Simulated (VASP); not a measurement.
# Tm3F (I4/mmm) in VASP: notebook

The runs below take Tm3F through relaxation of cell and atoms, single point, with PBE.

Program: VASP 6.6.1. These are calculated values, not measurements. Logs are shortened: lines on timing, memory, paths and dates and some standing lists are left out, and cuts for length are marked.

### Step 1. The cell of the first run

The structure is tetragonal, space group I4/mmm (No. 139). Conventional cell: a = 4.238 Å, b = 4.238 Å, c = 11.710 Å, α = 90.00°, β = 90.00°, γ = 90.00°. Tm (site symmetry -4m2) has 8 Tm at 3.00 to 3.61 Å and 4 F at 3.61 Å within 3.9 Å. Tm (site symmetry 4/mmm) has 4 F at 3.00 Å and 8 Tm at 3.61 Å within 3.9 Å. Within 3.9 Å of F (site symmetry 4/mmm) lie 12 Tm at 3.00 to 3.61 Å.

The cell was generated, and may not be a known phase.

### Step 2. Relaxation of cell and atoms, PBE

INCAR

```
SYSTEM = Tm3F
PREC = Accurate ; ENCUT = 600
EDIFF = 1E-7 ; ISMEAR = 0
SIGMA = 0.1 ; LREAL = .FALSE.
LASPH = .TRUE. ; NELM = 200
ALGO = Normal ; ISIF = 3
LWAVE = .FALSE. ; LCHARG = .FALSE.
GGA = PE ; IBRION = 2
NSW = 100 ; EDIFFG = -0.01
GGA_COMPAT = .FALSE. ; NELMIN = 4
LMAXMIX = 6 ; KPAR = 4
```

KPOINTS

```
regular mesh
0
G
  16 16 16
  0 0 0
```

POSCAR

```
Tm3F
1.0
   -2.1191137851      2.1191137851      5.8551986263
    2.1191137851     -2.1191137851      5.8551986263
    2.1191137851      2.1191137851     -5.8551986263
Tm F
3 1
Direct
    0.7500000000      0.2500000000      0.5000000000
    0.2500000000      0.7500000000      0.5000000000
    0.5000000000      0.5000000000      0.0000000000
    0.0000000000      0.0000000000      0.0000000000
```

Potentials or basis: VASP PAW PBE potentials, release 64 (Tm_3, F), 4f in core.

Launch:

```console
> cat potpaw_PBE.64/Tm_3/POTCAR potpaw_PBE.64/F/POTCAR > POTCAR
> mpirun -np 4 vasp_std > vasp.out
```

OUTCAR:

```text
SYSTEM = Tm3F
   PREC = Accurate
   ENCUT = 600
   EDIFF = 1E-7
   ISMEAR = 0
   LREAL = .FALSE.
   LASPH = .TRUE.
   NELM = 200
   ISIF = 3
   GGA = PE
   IBRION = 2
   NSW = 100
   EDIFFG = -0.01
   NELMIN = 4

 ion  position               nearest neighbor table
   1  0.750  0.250  0.500-   2 3.00   2 3.00   2 3.00   2 3.00   3 3.61   3 3.61   3 3.61   3 3.61

   2  0.250  0.750  0.500-   1 3.00   1 3.00   1 3.00   1 3.00   3 3.61   3 3.61   3 3.61   3 3.61

   3  0.500  0.500  0.000-   2 3.61   1 3.61   1 3.61   2 3.61   1 3.61   2 3.61   2 3.61   1 3.61

   4  0.000  0.000  0.000-

  LATTYP: Found a body centered tetragonal cell.
 ALAT       =     4.2382275702
 C/A-ratio  =     2.7630411672

  Lattice vectors:

 A1 = (  -2.1191137851,   2.1191137851,   5.8551986263)
 A2 = (   2.1191137851,  -2.1191137851,   5.8551986263)
 A3 = (   2.1191137851,   2.1191137851,  -5.8551986263)

Analysis of symmetry for initial positions (statically):
=====================================================================
 Subroutine PRICEL returns:
 Original cell was already a primitive cell.

 Routine SETGRP: Setting up the symmetry group for a
 body centered tetragonal supercell.

 Subroutine GETGRP returns: Found 16 space group operations
 (whereof 16 operations were pure point group operations)
 out of a pool of 16 trial point group operations.

The static configuration has the point symmetry D_4h.

Analysis of symmetry for dynamics (positions and initial velocities):
=====================================================================
 Subroutine PRICEL returns:
 Original cell was already a primitive cell.

 Routine SETGRP: Setting up the symmetry group for a
 body centered tetragonal supercell.

 Subroutine GETGRP returns: Found 16 space group operations
 (whereof 16 operations were pure point group operations)
 out of a pool of 16 trial point group operations.

The dynamic configuration has the point symmetry D_4h.

 Subroutine INISYM returns: Found 16 space group operations
 (whereof 16 operations are pure point group operations),
 and found     1 'primitive' translations

----------------------------------------------------------------------------------------

                                     Primitive cell

  volume of cell :     105.1744

  direct lattice vectors                    reciprocal lattice vectors
    -2.119113785  2.119113785  5.855198626     0.000000000  0.235947689  0.085394200
     2.119113785 -2.119113785  5.855198626     0.235947689  0.000000000  0.085394200
     2.119113785  2.119113785 -5.855198626     0.235947689  0.235947689  0.000000000

  length of vectors
     6.577585987  6.577585987  6.577585987     0.250925250  0.250925250  0.333680422

  position of ions in fractional coordinates (direct lattice)
     0.750000000  0.250000000  0.500000000
     0.250000000  0.750000000  0.500000000
     0.500000000  0.500000000  0.000000000
     0.000000000  0.000000000  0.000000000

  ion indices of the primitive-cell ions
   primitive index   ion index
                 1           1
                 2           2
                 3           3
                 4           4

----------------------------------------------------------------------------------------

 KPOINTS: regular mesh

Automatic generation of k-mesh.
 Grid dimensions read from file:
 generate k-points for:   16   16   16

 Generating k-lattice:

  Cartesian coordinates                     Fractional coordinates (reciprocal lattice)
     0.000000000  0.014746731  0.005337137     0.062500000 -0.000000000  0.000000000
     0.014746731  0.000000000  0.005337137    -0.000000000  0.062500000  0.000000000
     0.014746731  0.014746731  0.000000000     0.000000000  0.000000000  0.062500000

  Length of vectors
     0.015682828  0.015682828  0.020855026

  Shift w.r.t. Gamma in fractional coordinates (k-lattice)
     0.000000000  0.000000000  0.000000000

 Subroutine IBZKPT returns following result:
 ===========================================

 Found    349 irreducible k-points:

 Following reciprocal coordinates:
            Coordinates               Weight
  0.000000  0.000000  0.000000      1.000000
  0.062500  0.000000  0.000000      8.000000
  0.125000  0.000000  0.000000      8.000000
  0.187500  0.000000 -0.000000      8.000000
  0.250000  0.000000  0.000000      8.000000
  0.312500  0.000000  0.000000      8.000000
[... 16 lines left out ...]
 -0.125000  0.062500  0.000000     16.000000
 -0.062500  0.062500  0.000000      4.000000
 [... further k-points ...]
   k-points           NKPTS =    349   k-points in BZ     NKDIM =    349   number of bands    NBANDS=     21
   number of dos      NEDOS =    301   number of ions     NIONS =      4
   total plane-waves  NPLWV = 157464
   dimension x,y,z NGX =    54 NGY =   54 NGZ =   54
   dimension x,y,z NGXF=   108 NGYF=  108 NGZF=  108
   ions per type =               3   1
   NGX,Y,Z   is equivalent  to a cutoff of  13.65, 13.65, 13.65 a.u.
   NGXF,Y,Z  is equivalent  to a cutoff of  27.30, 27.30, 27.30 a.u.
 SYSTEM =  Tm3F
   PREC   = accura    normal or accurate (medium, high low for compatibility)
   ISTART =      0    job   : 0-new  1-cont  2-samecut
   ICHARG =      2    charge: 1-file 2-atom 10-const
   ISPIN  =      1    spin polarized calculation?
   LNONCOLLINEAR =      F non collinear calculations
   LSORBIT =      F    spin-orbit coupling
   LASPH  =      T    aspherical Exc in radial PAW
   ENCUT  =  600.0 eV  44.10 Ry    6.64 a.u.  13.14 13.14 13.14*2*pi/ulx,y,z
   NELM   =    200;   NELMIN=  4; NELMDL= -5     # of ELM steps
   EDIFF  = 0.1E-06   stopping-criterion for ELM
   LREAL  =      F    real-space projection
   EDIFFG = -.1E-01   stopping-criterion for IOM
   NSW    =    100    number of steps for IOM
   IBRION =      2    ionic relax: 0-MD 1-quasi-New 2-CG
   NFREE  =      1    steps in history (QN), initial steepest desc. (CG)
   ISIF   =      3    stress and relaxation
   ISYM   =      2    0-nonsym 1-usesym 2-fastsym
   POTIM  = 0.5000    time-step for ionic-motion
   TEBEG  =    0.0;   TEEND  =   0.0 temperature during run
   PSTRESS=    0.0 pullay stress
   NELECT =      34.0000    total number of electrons
   NUPDOWN=      -1.0000    fix difference up-down
   EMIN   =  10.00;   EMAX   =-10.00  energy-range for DOS
   EFERMI =   0.00;   METHOD = LEGACY
   ISMEAR =     0;   SIGMA  =   0.10  broadening in eV -4-tet -1-fermi 0-gaus
   EFERMI_NEDOS =   21; number of points for ismear=-14 and -15
   IALGO  =     38    algorithm
   IMIX   =      4    mixing-type and parameters
     AMIX     =   0.40;   BMIX     =  1.00
     AMIX_MAG =   1.60;   BMIX_MAG =  1.00
  volume/ion in A,a.u.               =      26.29       177.44
  Fermi-wavevector in a.u.,A,eV,Ry     =   1.123564  2.123228 17.175936  1.262396
  Thomas-Fermi vector in A             =   2.260231
   LORBIT       =      0    0 simple, 1 ext, 2 COOP (PROOUT), +10 PAW based schemes
   GGA     = PE    functional components
   LHFCALC =     F    Hartree Fock is set to
   AEXX    =    0.0000 exact exchange contribution
   IVDW    =     0    specifies the selected vdW correction
   LEPSILON=     F    determine dielectric tensor
   LRPA    =     F    only Hartree local field effects (RPA)
 conjugate gradient relaxation of ions
 non-spin polarized calculation
 Gauss-broadening in eV      SIGMA  =   0.10
  energy-cutoff  :      600.00
  volume of cell :      105.17
 maximum number of plane-waves:      3537
 NGX is ok and might be reduce to    54

--------------------------------------- Ionic step        1  -------------------------------------------

 number of electron      34.0000005 magnetization

 Free energy of the ion-electron system (eV)
  ---------------------------------------------------
  ext. energy  EPLUGINS =         0.00000000
  ---------------------------------------------------
  free energy    TOTEN  =       -16.31268739 eV

  energy without entropy =      -16.28662864  energy(sigma->0) =      -16.29965801

------------------------ aborting loop because EDIFF is reached ----------------------------------------

  FORCE on cell =-STRESS in cart. coord.  units (eV):
  Direction    XX          YY          ZZ          XY          YZ          ZX
  --------------------------------------------------------------------------------------
  -------------------------------------------------------------------------------------
  Total        0.0579023      0.0579023      0.1700638      0.0000000      0.0000000     -0.0000000
  in kB        0.8820556      0.8820556      2.5906709      0.0000000      0.0000000     -0.0000000
  external PRESSURE =       1.4515940 kB  Pullay stress =       0.0000000 kB

 VOLUME and BASIS-vectors are now :
 -----------------------------------------------------------------------------
  energy-cutoff  :      600.00
  volume of cell :      105.17
      direct lattice vectors                 reciprocal lattice vectors
    -2.119113785  2.119113785  5.855198626     0.000000000  0.235947689  0.085394200
     2.119113785 -2.119113785  5.855198626     0.235947689  0.000000000  0.085394200
     2.119113785  2.119113785 -5.855198626     0.235947689  0.235947689  0.000000000
[... 115 lines left out ...]
 POSITION                                       TOTAL-FORCE (eV/Angst)
 -----------------------------------------------------------------------------------
      0.00000      2.11998      2.93828        -0.000000      0.000000     -0.000000
      2.11998      0.00000      2.93828         0.000000     -0.000000      0.000000
      0.00000      0.00000      5.87657         0.000000      0.000000      0.000000
      2.11998     -2.11998      5.87657         0.000000      0.000000      0.000000
 -----------------------------------------------------------------------------------
    total drift:                                0.000000      0.000000      0.000000

  FREE ENERGIE OF THE ION-ELECTRON SYSTEM (eV)
  ---------------------------------------------------
  free  energy   TOTEN  =       -16.3130504632 eV

  energy  without entropy=      -16.2870183313  energy(sigma->0) =      -16.30003440

--------------------------------------- Ionic step        5  -------------------------------------------

 number of electron      34.0000003 magnetization

 Free energy of the ion-electron system (eV)
  ---------------------------------------------------
  ext. energy  EPLUGINS =         0.00000000
  ---------------------------------------------------
  free energy    TOTEN  =       -16.31316572 eV

  energy without entropy =      -16.28741572  energy(sigma->0) =      -16.30029072

 E-fermi :   2.6706     XC(G=0):  -9.5598

 val. band max:        2.6678825051   @ k =   0.2500   0.1875   0.0625
 cond. band min:       2.6708950680   @ k =   0.3750   0.0000  -0.0000
 fundamental gap:      0.0030125629
 Fermi energy:         2.6705523369

 k-point     1 :       0.0000    0.0000    0.0000
  band No.  band energies     occupation
      1     -24.0192      2.00000
      2     -24.0192      2.00000
      3     -23.7926      2.00000
      4     -23.2165      2.00000
      5     -23.2165      2.00000
      6     -22.8181      2.00000
[... 13 lines left out ...]
     20       3.6523      0.00000
     21       4.2033      0.00000
[... 529 lines left out ...]
 k-point    24 :      -0.0625    0.0625    0.0000
  band No.  band energies     occupation
      1     -24.0213      2.00000
      2     -24.0206      2.00000
      3     -23.7917      2.00000
      4     -23.2225      2.00000
      5     -23.1777      2.00000
      6     -22.8140      2.00000
[... 13 lines left out ...]
     20       3.7468      0.00000
     21       4.0956      0.00000

 [... further k-points ...]

------------------------ aborting loop because EDIFF is reached ----------------------------------------

  FORCE on cell =-STRESS in cart. coord.  units (eV):
  Direction    XX          YY          ZZ          XY          YZ          ZX
  --------------------------------------------------------------------------------------
  -------------------------------------------------------------------------------------
  Total       -0.0038006     -0.0038006      0.0044167      0.0000000      0.0000000      0.0000000
  in kB       -0.0576726     -0.0576726      0.0670222      0.0000000      0.0000000      0.0000000
  external PRESSURE =      -0.0161077 kB  Pullay stress =       0.0000000 kB

 VOLUME and BASIS-vectors are now :
 -----------------------------------------------------------------------------
  energy-cutoff  :      600.00
  volume of cell :      105.58
      direct lattice vectors                 reciprocal lattice vectors
    -2.116584378  2.116584378  5.891987876     0.000000000  0.236229656  0.084861003
     2.116584378 -2.116584378  5.891987876     0.236229656  0.000000000  0.084861003
     2.116584378  2.116584378 -5.891987876     0.236229656  0.236229656  0.000000000

 POSITION                                       TOTAL-FORCE (eV/Angst)
 -----------------------------------------------------------------------------------
     -0.00000      2.11658      2.94599         0.000000     -0.000000      0.000000
      2.11658     -0.00000      2.94599        -0.000000      0.000000     -0.000000
      0.00000      0.00000      5.89199         0.000000      0.000000     -0.000000
     -0.00000      0.00000      0.00000         0.000000      0.000000     -0.000000
 -----------------------------------------------------------------------------------
    total drift:                                0.000000      0.000000      0.000000

  FREE ENERGIE OF THE ION-ELECTRON SYSTEM (eV)
  ---------------------------------------------------
  free  energy   TOTEN  =       -16.3131657225 eV

  energy  without entropy=      -16.2874157162  energy(sigma->0) =      -16.30029072

 reached required accuracy - stopping structural energy minimisation
```

Wall time 27 min (4 MPI ranks of Intel Xeon Platinum 8488C (Sapphire Rapids), shared host); peak memory 1.1 GiB.

Results:

- Free energy: -16.3132 eV
- Relaxed volume: 26.40 Å³/atom
- Relaxed cell: a = 6.609 Å, b = 6.609 Å, c = 6.609 Å, α = 142.64°, β = 142.64°, γ = 53.86°
- Space group after relaxing (to 0.1 Å): I4/mmm (No. 139)
- Energy gained by relaxing: 0.1 meV/atom
- Ionic steps: 5
- Pressure after relaxing: 0.0 GPa
- Band gap on the k mesh: zero (bands 17 and 18 overlap by 0.54 eV)

Step by step:
```
step  energy change (eV)  largest force (eV/Å)  pressure (GPa)  volume (Å³)
   1              0.0000                0.0000            0.15       105.17
   2             -0.0003                0.0000            0.01       105.54
   3             -0.0003                0.0000           -0.04       105.67
   4             -0.0004                0.0000           -0.03       105.64
   5             -0.0005                0.0000            0.00       105.58
```

Final structure:
```
CELL_PARAMETERS angstrom
-2.11658 2.11658 5.89199
2.11658 -2.11658 5.89199
2.11658 2.11658 -5.89199
ATOMIC_POSITIONS crystal
Tm 0.75000 0.25000 0.50000
Tm 0.25000 0.75000 0.50000
Tm 0.50000 0.50000 0.00000
F 0.00000 0.00000 0.00000
```

Levels at points of the mesh, in eV from the Fermi level:
| k point | band 13 | band 14 | band 15 | band 16 | band 17 | band 18 | band 19 | band 20 | band 21 |
| --- | --- | --- | --- | --- | --- | --- | --- | --- | --- |
| (0.00, 0.00, 0.00) | -4.80 | -4.69 | -1.90 | -1.48 | -0.44 | 0.25 | 0.98 | 0.98 | 1.53 |
| (0.50, 0.00, 0.00) | -4.77 | -2.14 | -1.58 | -0.26 | 0.09 | 0.47 | 1.01 | 1.31 | 1.73 |
| (0.50, 0.50, 0.00) | -4.62 | -1.79 | -1.65 | -0.98 | -0.43 | 0.47 | 0.69 | 0.72 | 1.42 |
| (0.50, 0.50, 0.50) | -4.78 | -3.46 | -2.64 | -1.79 | -0.40 | -0.35 | -0.06 | -0.06 | 0.78 |

Caveat: spin-orbit coupling is left out, which moves the levels of the heavy elements; the 4f electrons are frozen in the core, so they carry no moment and show no levels; the run has no spin polarisation. With open d or f shells a metallic result of PBE can be an artefact of self-interaction; +U or a hybrid may open a gap.

(Continued in part 2 of 2.)
